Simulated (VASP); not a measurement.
Here is a VASP 6.6.1 calculation.

File INCAR:

```
PREC = Accurate ; ENCUT = 520
EDIFF = 1E-7 ; ISMEAR = 0
SIGMA = 0.15 ; LREAL = F
LASPH = T ; NELM = 100
ALGO = Normal ; ISIF = 2
LWAVE = F ; LCHARG = F
GGA = PS ; NBANDS = 15
```

KPOINTS

```
Automatic mesh
0
Gamma
  24 24 12
```

The input POSCAR:

```
Fe
1.0
    2.4341575853      0.0000000000      0.0000000000
   -1.2170787927      2.1080423057      0.0000000000
    0.0000000000      0.0000000000      3.7650957806
Fe
2
Direct
    0.3333333333      0.6666666667      0.2500000000
    0.6666666667      0.3333333333      0.7500000000
```

Potentials or basis: VASP PAW PBE potentials, release 64 (Fe).

Command:

```sh
$ cat potpaw_PBE.64/Fe/POTCAR > POTCAR
$ mpirun -np 1 vasp_std > vasp.out
```

Problem. Predict the band gap on the k mesh.

Solution. Zero (bands 8 and 9 overlap by 2.07 eV).

Problem. Predict the pressure.

Solution. 5.2 GPa.

Stress tensor (GPa, compression positive):
```
 1.57  0.00  0.00
 0.00  1.57  0.00
 0.00  0.00 12.53
```

Caveat: the cell differs from its parent crystal (strain -0.0200 x Voigt [0, 0, 1, 0, 0, 0]); the cell stands under pressure; the PAW data sets were made with another functional, which shifts forces and pressure a little; the run has no spin polarisation. Spin polarisation is off, so any magnetic state and its effect on volume and gap are missing.

Time and hardware: the PBEsol single point behind this (2 atoms in its input) took 68 s (wall time) on one MPI rank of Intel Xeon Platinum 8488C (Sapphire Rapids). The host was shared with other jobs, which can slow a run.
